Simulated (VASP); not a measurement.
# ZnO (P6_3mc) in VASP: further runs, part 2 of 2

VASP 6.6.1. Earlier steps stand in the parts before.

## 4. Single point, LDA

File INCAR:

```
SYSTEM = ZnO
PREC = Accurate
ENCUT = 600
EDIFF = 1E-6
ISMEAR = 0
SIGMA = 0.03
LREAL = .FALSE.
LASPH = .TRUE.
NELM = 120
ALGO = Normal
ISIF = 2
LWAVE = .FALSE.
LCHARG = .FALSE.
NBANDS = 26
GGA_COMPAT = .FALSE.
```

File KPOINTS:

```
regular mesh
0
G
  8 8 5
  0 0 0
```

File POSCAR:

```
ZnO
1.0
    3.2305000018      0.0000000000      0.0000000000
   -1.6152500009      2.7976950685      0.0000000000
    0.0000000000      0.0000000000      5.2070000000
Zn O
2 2
Direct
    0.3333333333      0.6666666667      0.0013797506
    0.6666666667      0.3333333333      0.5013797506
    0.3333333333      0.6666666667      0.3806202494
    0.6666666667      0.3333333333      0.8806202494
```

Potentials or basis: VASP PAW LDA potentials, release 64 (Zn, O).

Launch:

```
$ cat potpaw_LDA.64/Zn/POTCAR potpaw_LDA.64/O/POTCAR > POTCAR
$ mpirun -np 1 vasp_std > vasp.out
```

OUTCAR:

```text
SYSTEM = ZnO
   PREC = Accurate
   ENCUT = 600
   EDIFF = 1E-6
   ISMEAR = 0
   LREAL = .FALSE.
   LASPH = .TRUE.
   NELM = 120
   ISIF = 2

 ion  position               nearest neighbor table
   1  0.333  0.667  0.001-   4 1.97   4 1.97   4 1.97   3 1.97
   2  0.667  0.333  0.501-   3 1.97   3 1.97   3 1.97   4 1.97
   3  0.333  0.667  0.381-   2 1.97   2 1.97   2 1.97   1 1.97
   4  0.667  0.333  0.881-   1 1.97   1 1.97   1 1.97   2 1.97

  LATTYP: Found a hexagonal cell.
 ALAT       =     3.2305000018
 C/A-ratio  =     1.6118247940

  Lattice vectors:

 A1 = (   3.2305000018,   0.0000000000,   0.0000000000)
 A2 = (  -1.6152500009,   2.7976950685,   0.0000000000)
 A3 = (   0.0000000000,   0.0000000000,   5.2070000000)

Analysis of symmetry for initial positions (statically):
=====================================================================
 Subroutine PRICEL returns:
 Original cell was already a primitive cell.

 Routine SETGRP: Setting up the symmetry group for a
 hexagonal supercell.

 Subroutine GETGRP returns: Found 12 space group operations
 (whereof  6 operations were pure point group operations)
 out of a pool of 24 trial point group operations.

The static configuration has the point symmetry C_3v.
 The point group associated with its full space group is C_6v.

Analysis of symmetry for dynamics (positions and initial velocities):
=====================================================================
 Subroutine PRICEL returns:
 Original cell was already a primitive cell.

 Routine SETGRP: Setting up the symmetry group for a
 hexagonal supercell.

 Subroutine GETGRP returns: Found 12 space group operations
 (whereof  6 operations were pure point group operations)
 out of a pool of 24 trial point group operations.

The dynamic configuration has the point symmetry C_3v.
 The point group associated with its full space group is C_6v.

 Subroutine INISYM returns: Found 12 space group operations
 (whereof  6 operations are pure point group operations),
 and found     1 'primitive' translations

----------------------------------------------------------------------------------------

                                     Primitive cell

  volume of cell :      47.0606

  direct lattice vectors                    reciprocal lattice vectors
     3.230500002  0.000000000  0.000000000     0.309549605  0.178718548  0.000000000
    -1.615250001  2.797695068  0.000000000     0.000000000  0.357437096  0.000000000
     0.000000000  0.000000000  5.207000000     0.000000000  0.000000000  0.192049165

  length of vectors
     3.230500002  3.230500002  5.207000000     0.357437096  0.357437096  0.192049165

  position of ions in fractional coordinates (direct lattice)
     0.333333333  0.666666667  0.001379751
     0.666666667  0.333333333  0.501379751
     0.333333333  0.666666667  0.380620249
     0.666666667  0.333333333  0.880620249

  ion indices of the primitive-cell ions
   primitive index   ion index
                 1           1
                 2           2
                 3           3
                 4           4

----------------------------------------------------------------------------------------

 KPOINTS: regular mesh

Automatic generation of k-mesh.
 Grid dimensions read from file:
 generate k-points for:    8    8    5

 Generating k-lattice:

  Cartesian coordinates                     Fractional coordinates (reciprocal lattice)
     0.038693701  0.022339818  0.000000000     0.125000000 -0.000000000  0.000000000
     0.000000000  0.044679637  0.000000000     0.000000000  0.125000000  0.000000000
     0.000000000  0.000000000  0.038409833     0.000000000  0.000000000  0.200000000

  Length of vectors
     0.044679637  0.044679637  0.038409833

  Shift w.r.t. Gamma in fractional coordinates (k-lattice)
     0.000000000  0.000000000  0.000000000

 Subroutine IBZKPT returns following result:
 ===========================================

 Found     30 irreducible k-points:

 Following reciprocal coordinates:
            Coordinates               Weight
  0.000000  0.000000  0.000000      1.000000
  0.125000  0.000000  0.000000      6.000000
  0.250000  0.000000  0.000000      6.000000
  0.375000  0.000000  0.000000      6.000000
  0.500000  0.000000  0.000000      3.000000
  0.125000  0.125000  0.000000      6.000000
[... 16 lines left out ...]
  0.250000  0.000000  0.400000     12.000000
  0.375000  0.000000  0.400000     12.000000
 [... further k-points ...]
   k-points           NKPTS =     30   k-points in BZ     NKDIM =     30   number of bands    NBANDS=     26
   number of dos      NEDOS =    301   number of ions     NIONS =      4
   total plane-waves  NPLWV =  32928
   dimension x,y,z NGX =    28 NGY =   28 NGZ =   42
   dimension x,y,z NGXF=    56 NGYF=   56 NGZF=   84
   ions per type =               2   2
   NGX,Y,Z   is equivalent  to a cutoff of  14.41, 14.41, 13.41 a.u.
   NGXF,Y,Z  is equivalent  to a cutoff of  28.82, 28.82, 26.82 a.u.
 SYSTEM =  ZnO
   PREC   = accura    normal or accurate (medium, high low for compatibility)
   ISTART =      0    job   : 0-new  1-cont  2-samecut
   ICHARG =      2    charge: 1-file 2-atom 10-const
   ISPIN  =      1    spin polarized calculation?
   LNONCOLLINEAR =      F non collinear calculations
   LSORBIT =      F    spin-orbit coupling
   LASPH  =      T    aspherical Exc in radial PAW
   ENCUT  =  600.0 eV  44.10 Ry    6.64 a.u.   6.45  6.45 10.40*2*pi/ulx,y,z
   NELM   =    120;   NELMIN=  2; NELMDL= -5     # of ELM steps
   EDIFF  = 0.1E-05   stopping-criterion for ELM
   LREAL  =      F    real-space projection
   EDIFFG = 0.1E-04   stopping-criterion for IOM
   NSW    =      0    number of steps for IOM
   IBRION =     -1    ionic relax: 0-MD 1-quasi-New 2-CG
   NFREE  =      0    steps in history (QN), initial steepest desc. (CG)
   ISIF   =      2    stress and relaxation
   ISYM   =      2    0-nonsym 1-usesym 2-fastsym
   POTIM  = 0.5000    time-step for ionic-motion
   TEBEG  =    0.0;   TEEND  =   0.0 temperature during run
   PSTRESS=    0.0 pullay stress
   NELECT =      36.0000    total number of electrons
   NUPDOWN=      -1.0000    fix difference up-down
   EMIN   =  10.00;   EMAX   =-10.00  energy-range for DOS
   EFERMI =   0.00;   METHOD = LEGACY
   ISMEAR =     0;   SIGMA  =   0.03  broadening in eV -4-tet -1-fermi 0-gaus
   EFERMI_NEDOS =   21; number of points for ismear=-14 and -15
   IALGO  =     38    algorithm
   IMIX   =      4    mixing-type and parameters
     AMIX     =   0.40;   BMIX     =  1.00
     AMIX_MAG =   1.60;   BMIX_MAG =  1.00
  volume/ion in A,a.u.               =      11.77        79.40
  Fermi-wavevector in a.u.,A,eV,Ry     =   1.497234  2.829363 30.500323  2.241711
  Thomas-Fermi vector in A             =   2.609148
   LORBIT       =      0    0 simple, 1 ext, 2 COOP (PROOUT), +10 PAW based schemes
   GGA     = CA    functional components
   LHFCALC =     F    Hartree Fock is set to
   AEXX    =    0.0000 exact exchange contribution
   IVDW    =     0    specifies the selected vdW correction
   LEPSILON=     F    determine dielectric tensor
   LRPA    =     F    only Hartree local field effects (RPA)
 non-spin polarized calculation
 Gauss-broadening in eV      SIGMA  =   0.03
  energy-cutoff  :      600.00
  volume of cell :       47.06
 maximum number of plane-waves:      1595
 NGX is ok and might be reduce to    28

 number of electron      36.0000003 magnetization

 Free energy of the ion-electron system (eV)
  ---------------------------------------------------
  ext. energy  EPLUGINS =         0.00000000
  ---------------------------------------------------
  free energy    TOTEN  =       -21.14446260 eV

  energy without entropy =      -21.14446260  energy(sigma->0) =      -21.14446260

 E-fermi :   1.1434     XC(G=0): -11.5238

 val. band max:        0.9862950075   @ k =   0.0000   0.0000   0.0000
 cond. band min:       1.7395643219   @ k =   0.0000   0.0000   0.0000
 fundamental gap:      0.7532693145
 Fermi energy:         1.1434087698

 k-point     1 :       0.0000    0.0000    0.0000
  band No.  band energies     occupation
      1     -16.9134      2.00000
      2     -16.1285      2.00000
      3      -4.8467      2.00000
      4      -4.8467      2.00000
      5      -4.8175      2.00000
      6      -4.8010      2.00000
[... 18 lines left out ...]
     25      15.0222      0.00000
     26      15.0222      0.00000
[... 644 lines left out ...]
      4      -5.2205      2.00000
      5      -4.4790      2.00000
      6      -4.4192      2.00000
[... 18 lines left out ...]
     25      14.4222      0.00000
     26      14.6751      0.00000

 [... further k-points ...]
[... 5 lines left out ...]
  --------------------------------------------------------------------------------------
  -------------------------------------------------------------------------------------
  Total       -1.4224748     -1.4224748     -1.3215318      0.0000000     -0.0000000      0.0000000
  in kB      -48.4281045    -48.4281045    -44.9915013      0.0000000     -0.0000000      0.0000000
  external PRESSURE =     -47.2825701 kB  Pullay stress =       0.0000000 kB

 VOLUME and BASIS-vectors are now :
 -----------------------------------------------------------------------------
  energy-cutoff  :      600.00
  volume of cell :       47.06
      direct lattice vectors                 reciprocal lattice vectors
     3.230500002  0.000000000  0.000000000     0.309549605  0.178718548  0.000000000
    -1.615250001  2.797695068  0.000000000     0.000000000  0.357437096  0.000000000
     0.000000000  0.000000000  5.207000000     0.000000000  0.000000000  0.192049165

 POSITION                                       TOTAL-FORCE (eV/Angst)
 -----------------------------------------------------------------------------------
     -0.00000      1.86513      0.00718        -0.000000      0.000000      0.000326
      1.61525      0.93257      2.61068         0.000000     -0.000000      0.000326
     -0.00000      1.86513      1.98189        -0.000000      0.000000     -0.000326
      1.61525      0.93257      4.58539         0.000000     -0.000000     -0.000326
 -----------------------------------------------------------------------------------
    total drift:                               -0.000000     -0.000000     -0.001385

  FREE ENERGIE OF THE ION-ELECTRON SYSTEM (eV)
  ---------------------------------------------------
  free  energy   TOTEN  =       -21.1444625993 eV

  energy  without entropy=      -21.1444625993  energy(sigma->0) =      -21.14446260
```

stdout:

```text
POSCAR found type information on POSCAR ZnO
 POSCAR found :  2 types and       4 ions
 scaLAPACK will be used
 LDA part: xc-table for (Slater(with rela. corr.)+CA(PZ))
 , standard interpolation
 POSCAR, INCAR and KPOINTS ok, starting setup
 FFT: planning ... GRIDC
 FFT: planning ... GRID_SOFT
 FFT: planning ... GRID
 WAVECAR not read
 entering main loop
```

Run time: 64 s. Hardware: 1 thread of Intel Xeon (Emerald Rapids), shared host; peak memory 0.17 GiB.

What came out:

| Property | Result |
| --- | --- |
| Free energy | -21.1445 eV |
| Pressure | -4.7 GPa |
| Band gap on the k mesh | 0.75 eV |

Caveat: the cell stands under tension; semilocal functionals underestimate gaps, and a narrow one can read as zero.

## 5. Relaxation of the atoms, LDA

File INCAR:

```
SYSTEM = ZnO
  PREC = Accurate
  ENCUT = 520
  EDIFF = 1E-7
  ISMEAR = 0
  SIGMA = 0.05
  LREAL = .False.
  LASPH = .True.
  NELM = 120
  ALGO = Normal
  ISIF = 2
  LWAVE = .False.
  LCHARG = .False.
  GGA = CA
  IBRION = 2
  NSW = 80
  EDIFFG = -0.003
  GGA_COMPAT = .False.
  NELMIN = 4
```

File KPOINTS:

```
Automatic mesh
0
Gamma
  8 8 5
  0 0 0
```

File POSCAR:

```
ZnO
1.0
    3.2305000000      0.0000000000      0.0000000000
   -1.6152500000      2.7976950700      0.0000000000
    0.0000000000      0.0000000000      5.2070000000
Zn O
2 2
Direct
    0.3333333333      0.6666666667      0.0000000000
    0.6666666667      0.3333333333      0.5000000000
    0.3333333333      0.6666666667      0.3820000000
    0.6666666667      0.3333333333      0.8820000000
```

Launch:

```
$ cat potpaw_LDA.64/Zn/POTCAR potpaw_LDA.64/O/POTCAR > POTCAR
$ mpirun -np 1 vasp_std > vasp.out
```

Wall time 58 s (1 thread of Intel Xeon (Emerald Rapids), shared host); peak memory 0.15 GiB.

It converged, with:

```
Free energy               : -21.1400 eV
Energy gained by relaxing : 0.3 meV/atom
Ionic steps               : 3
Pressure after relaxing   : -4.5 GPa
Band gap on the k mesh    : 0.75 eV
```

Stress tensor (GPa, compression positive):
```
-4.59  0.00  0.00
 0.00 -4.59  0.00
 0.00  0.00 -4.22
```

Step by step:
| step | energy change (eV) | largest force (eV/Å) | pressure (GPa) |
| --- | --- | --- | --- |
| 1 | 0.0000 | 0.0892 | -4.47 |
| 2 | -0.0011 | 0.0378 | -4.47 |
| 3 | -0.0013 | 0.0007 | -4.46 |

Final structure:
```xyz
4
Lattice="3.2305 0.0000 0.0000 -1.6153 2.7977 0.0000 0.0000 0.0000 5.2070" Properties=species:S:1:pos:R:3 pbc="T T T"
Zn    0.0000    1.8651    0.0073
Zn    1.6153    0.9326    2.6108
O     0.0000    1.8651    1.9817
O     1.6153    0.9326    4.5852
```

Levels at points of the mesh, in eV from the valence-band top:
```
           k point  band 14  band 15  band 16  band 17  band 18  band 19  band 20  band 21  band 22
(0.00, 0.00, 0.00)    -0.82    -0.82    -0.09     0.00     0.00     0.75     5.14     8.10    12.75
(0.50, 0.00, 0.00)    -3.64    -2.91    -2.33    -1.33    -0.86     5.73     6.72     7.43     8.44
```

Caveat: semilocal functionals underestimate gaps, and a narrow one can read as zero.

## 6. The runs side by side

```tsv
task	level	potentials or basis	cell	cutoff (eV)	smearing	gap on the mesh (eV)	pressure (GPa)
single point	PBE	VASP PAW PBE potentials, release 64 (Zn, O)	a = 3.231, b = 3.231, c = 5.207 Å, angles 90.0, 90.0, 120.0°, 4 atoms, atomic positions A	600	gaussian 0.03 eV	0.80	7.6
single point	LDA	VASP PAW LDA potentials, release 64 (Zn, O)	a = 3.231, b = 3.231, c = 5.207 Å, angles 90.0, 90.0, 120.0°, 4 atoms, atomic positions A	600	gaussian 0.05 eV	0.75	-4.7
single point	LDA	VASP PAW LDA potentials, release 64 (Zn, O)	a = 3.231, b = 3.231, c = 5.207 Å, angles 90.0, 90.0, 120.0°, 4 atoms, atomic positions A	600	gaussian 0.03 eV	0.75	-4.7
relaxation of the atoms	LDA	VASP PAW LDA potentials, release 64 (Zn, O)	atoms relaxed from a = 3.231, b = 3.231, c = 5.207 Å, angles 90.0, 90.0, 120.0°, 4 atoms, atomic positions B	520	gaussian 0.05 eV	0.75	-4.5
```

Alike in all rows: no spin polarisation; k mesh 8 × 8 × 5.

Caveats: semilocal functionals underestimate gaps, and a narrow one can read as zero; the cell stands under tension (at least some runs); the cell stands under pressure (at least some runs).

Absolute energies hang on the potentials; compare differences alone.
